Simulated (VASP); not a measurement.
# PbSO in VASP: relaxation of cell and atoms with PBE

Aim: the relaxation of cell and atoms of PbSO with PBE.

Program: VASP 6.6.1. These are calculated values, not measurements. Logs are shortened: lines on timing, memory, paths and dates and some standing lists are left out, and cuts for length are marked.

## Step 1: The cell of the first run

The cell holds a slab with vacuum, 3 atoms: a = 3.063 Å, b = 3.063 Å, c = 18.000 Å, α = 90.00°, β = 90.00°, γ = 120.00°.

## Step 2: Relaxation of cell and atoms, PBE

INCAR reads:

```
SYSTEM = PbSO
  ALGO = Normal
  AMIX = 0.1
  AMIX_MAG = 0.4
  BMIX = 1E-4
  BMIX_MAG = 1E-4
  DIPOL = 0.5 0.5 0.500
  EDIFF = 1E-7
  EDIFFG = -0.005
  ENCUT = 800
  GGA = PE
  GGA_COMPAT = .FALSE.
  IBRION = 2
  IDIPOL = 3
  ISIF = 3
  ISMEAR = -1
  KPAR = 4
  LASPH = .TRUE.
  LCHARG = .FALSE.
  LDIPOL = .TRUE.
  LREAL = .FALSE.
  LWAVE = .FALSE.
  NELM = 300
  NELMDL = -8
  NELMIN = 4
  NSW = 80
  PREC = Accurate
  SIGMA = 0.02
```

KPOINTS reads:

```
k-points
0
G
  12 12 1
  0 0 0
```

POSCAR reads:

```
PbSO
1.0
    3.0626888200      0.0000000000      0.0000000000
   -1.5313444100      2.6523663220      0.0000000000
    0.0000000000      0.0000000000     18.0000000000
Pb O S
1 1 1
Direct
    0.3333333333      0.6666666667      0.5000000000
    0.6666666667      0.3333333333      0.5830650511
    0.6666666667      0.3333333333      0.4169349489
```

Potentials or basis: VASP PAW PBE potentials, release 64 (Pb_d, O, S).

On the command line:

```
$ cat potpaw_PBE.64/Pb_d/POTCAR potpaw_PBE.64/O/POTCAR potpaw_PBE.64/S/POTCAR > POTCAR
$ mpirun -np 4 vasp_std > vasp.out
```

OUTCAR:

```text
SYSTEM = PbSO
   AMIX = 0.1
   AMIX_MAG = 0.4
   EDIFF = 1E-7
   EDIFFG = -0.005
   ENCUT = 800
   GGA = PE
   IBRION = 2
   ISIF = 3
   ISMEAR = -1
   LASPH = .TRUE.
   LREAL = .FALSE.
   NELM = 300
   NELMDL = -8
   NELMIN = 4
   NSW = 80
   PREC = Accurate

 ion  position               nearest neighbor table
   1  0.333  0.667  0.500-   2 2.32   3 2.32   2 2.32   3 2.32   2 2.32   3 2.32
   2  0.667  0.333  0.583-   1 2.32   1 2.32   1 2.32
   3  0.667  0.333  0.417-   1 2.32   1 2.32   1 2.32

  LATTYP: Found a hexagonal cell.
 ALAT       =     3.0626888200
 C/A-ratio  =     5.8771886593

  Lattice vectors:

 A1 = (   3.0626888200,   0.0000000000,   0.0000000000)
 A2 = (  -1.5313444100,   2.6523663220,   0.0000000000)
 A3 = (   0.0000000000,   0.0000000000,  18.0000000000)

Analysis of symmetry for initial positions (statically):
=====================================================================
 Subroutine PRICEL returns:
 Original cell was already a primitive cell.

 Routine SETGRP: Setting up the symmetry group for a
 hexagonal supercell.

 Subroutine GETGRP returns: Found  6 space group operations
 (whereof  6 operations were pure point group operations)
 out of a pool of 24 trial point group operations.

The static configuration has the point symmetry C_3v.

Analysis of symmetry for dynamics (positions and initial velocities):
=====================================================================
 Subroutine PRICEL returns:
 Original cell was already a primitive cell.

 Routine SETGRP: Setting up the symmetry group for a
 hexagonal supercell.

 Subroutine GETGRP returns: Found  6 space group operations
 (whereof  6 operations were pure point group operations)
 out of a pool of 24 trial point group operations.

The dynamic configuration has the point symmetry C_3v.

 Subroutine INISYM returns: Found  6 space group operations
 (whereof  6 operations are pure point group operations),
 and found     1 'primitive' translations

----------------------------------------------------------------------------------------

[... 124 lines left out ...]
   NGX = 15   NGY = 15   NGZ = 83

--------------------------------------- Ionic step        1  -------------------------------------------

 number of electron      25.9999999 magnetization

 Free energy of the ion-electron system (eV)
  ---------------------------------------------------
  ext. energy  EPLUGINS =         0.00000000
  ---------------------------------------------------
  free energy    TOTEN  =        -9.45604426 eV

  energy without entropy =       -9.45604424  energy(sigma->0) =       -9.45604425

------------------------ aborting loop because EDIFF is reached ----------------------------------------

  FORCE on cell =-STRESS in cart. coord.  units (eV):
  Direction    XX          YY          ZZ          XY          YZ          ZX
  --------------------------------------------------------------------------------------
  -------------------------------------------------------------------------------------
  Total       17.7010970     17.7010970      7.1803694      0.0000000      0.0000000      0.0000000
  in kB      193.9554027    193.9554027     78.6771256      0.0000000      0.0000000      0.0000000
  external PRESSURE =     155.5293104 kB  Pullay stress =       0.0000000 kB
[... 26 lines left out ...]
 number of electron      26.0000003 magnetization

------------------------ aborting loop because EDIFF is reached ----------------------------------------

 vacuum level on the upper side and lower side of the slab       (xc-potential included)        -0.015        -0.033

  FORCE on cell =-STRESS in cart. coord.  units (eV):
  Direction    XX          YY          ZZ          XY          YZ          ZX
  --------------------------------------------------------------------------------------
  -------------------------------------------------------------------------------------
  Total       -5.3295269     -5.3295269     -3.5128653      0.0000000      0.0000000      0.0000000
  in kB      -31.7222939    -31.7222939    -20.9092001      0.0000000      0.0000000      0.0000000
  external PRESSURE =     -28.1179293 kB  Pullay stress =       0.0000000 kB
[... 61 lines left out ...]
 dipolmoment           0.000000      0.000000      0.064211 electrons x Angstroem

 dipolmoment           0.000000      0.000000     -0.007209 electrons x Angstroem

[... ionic steps 4 to 56 ...]

--------------------------------------- Ionic step       57  -------------------------------------------

 number of electron      25.9999996 magnetization

------------------------ aborting loop because EDIFF is reached ----------------------------------------
[... 71 lines left out ...]
 number of electron      25.9999996 magnetization

 dipolmoment          -0.000000     -0.000000      0.040044 electrons x Angstroem

 Free energy of the ion-electron system (eV)
  ---------------------------------------------------
  ext. energy  EPLUGINS =         0.00000000
  ---------------------------------------------------
  free energy    TOTEN  =       -12.63916578 eV

  energy without entropy =      -12.63808069  energy(sigma->0) =      -12.63862324

 E-fermi :  -1.8849     XC(G=0):  -4.8281

 val. band max:       -1.9958474012   @ k =   0.0833   0.0000   0.0000
 cond. band min:      -1.8392693177   @ k =   0.0833   0.0000   0.0000
 fundamental gap:      0.1565780834
 Fermi energy:        -1.8848520674

 k-point     1 :       0.0000    0.0000    0.0000
  band No.  band energies     occupation
      1     -19.8687      2.00000
      2     -18.6927      2.00000
      3     -18.6927      2.00000
      4     -18.4653      2.00000
      5     -18.4653      2.00000
      6     -18.4569      2.00000
[... 359 lines left out ...]
      6     -17.3251      2.00000
[... 9 lines left out ...]
     16       4.6923      0.00000
     17       4.8899      0.00000

------------------------ aborting loop because EDIFF is reached ----------------------------------------

 vacuum level on the upper side and lower side of the slab       (xc-potential included)         0.190        -0.531

  FORCE on cell =-STRESS in cart. coord.  units (eV):
  Direction    XX          YY          ZZ          XY          YZ          ZX
  --------------------------------------------------------------------------------------
  -------------------------------------------------------------------------------------
  Total        0.0005005      0.0005005     -0.0044800      0.0000000     -0.0000000     -0.0000000
  in kB        0.0056487      0.0056487     -0.0505592      0.0000000     -0.0000000     -0.0000000
  external PRESSURE =      -0.0130873 kB  Pullay stress =       0.0000000 kB
[... 18 lines left out ...]
  FREE ENERGIE OF THE ION-ELECTRON SYSTEM (eV)
  ---------------------------------------------------
  free  energy   TOTEN  =       -12.6391657781 eV

  energy  without entropy=      -12.6380806924  energy(sigma->0) =      -12.63862324

 reached required accuracy - stopping structural energy minimisation

 vacuum level on the upper side and lower side of the slab         4.840         4.103
```

Run time: 23 min. Hardware: 4 MPI ranks of AMD EPYC 7R13 (Zen 3), shared host; peak memory 0.46 GiB.

Results:

```
Free energy                           : -12.6392 eV
Relaxed cell                          : a = 3.520 Å, b = 3.520 Å, c = 13.233 Å, α = 90.00°, β = 90.00°, γ = 120.00°
Space group after relaxing (to 0.1 Å) : P3m1 (No. 156)
Energy gained by relaxing             : 1061.0 meV/atom
Ionic steps                           : 59
Band gap on the k mesh                : zero (bands 13 and 14 overlap by 0.07 eV)
```

The path:
```tsv
step	energy change (eV)	largest force (eV/Å)	pressure (GPa)	volume (Å³)
1	0.0000	9.1137	15.55	146.22
3	-2.9417	1.3739	-0.98	198.18
5	-2.9462	1.3970	-0.69	194.91
7	-3.1684	0.3357	0.20	188.55
9	-3.1775	0.1584	-0.07	190.51
11	-3.1790	0.0413	-0.02	189.93
13	-3.1792	0.0042	-0.01	189.66
15	-3.1792	0.0054	-0.01	189.66
17	-3.1792	0.0054	0.00	189.58
19	-3.1792	0.0158	0.02	189.33
21	-3.1792	0.0175	0.02	189.26
23	-3.1792	0.0256	0.03	188.97
25	-3.1793	0.0161	0.01	188.93
27	-3.1793	0.0041	-0.03	188.73
29	-3.1794	0.0391	-0.01	187.44
31	-3.1795	0.0401	0.00	186.80
33	-3.1797	0.0485	0.07	183.90
35	-3.1798	0.0382	0.06	183.12
37	-3.1804	0.0076	0.04	179.63
39	-3.1811	0.0983	0.04	165.66
41	-3.1815	0.0811	-0.03	162.27
43	-3.1820	0.0667	-0.13	156.12
45	-3.1825	0.0700	0.06	147.54
47	-3.1828	0.0297	0.02	147.94
49	-3.1829	0.0372	0.04	144.86
51	-3.1830	0.0312	-0.02	142.93
53	-3.1831	0.0158	0.00	141.65
55	-3.1831	0.0074	0.00	141.92
57	-3.1831	0.0061	0.00	141.96
59	-3.1831	0.0015	0.00	141.97
```

Final structure:
```cif
data_structure
_symmetry_space_group_name_H-M 'P 1'
_symmetry_Int_Tables_number 1
_cell_length_a 3.5196
_cell_length_b 3.5196
_cell_length_c 13.2331
_cell_angle_alpha 90.000
_cell_angle_beta 90.000
_cell_angle_gamma 120.000
_cell_volume 141.97
loop_
_atom_site_label
_atom_site_type_symbol
_atom_site_fract_x
_atom_site_fract_y
_atom_site_fract_z
_atom_site_occupancy
Pb1 Pb 0.33333 0.66667 0.51752 1
O1 O 0.66667 0.33333 0.60236 1
S1 S 0.66667 0.33333 0.38012 1
```

Caveat: the relaxation moved the vacuum too, so the length across it says nothing of the material; a cell axis changed by over 15 % at a fixed basis, so the end point is rough; spin-orbit coupling is left out, which moves the levels of the heavy elements.

The gap in the log of VASP goes by the Fermi energy; the results here count the filled bands.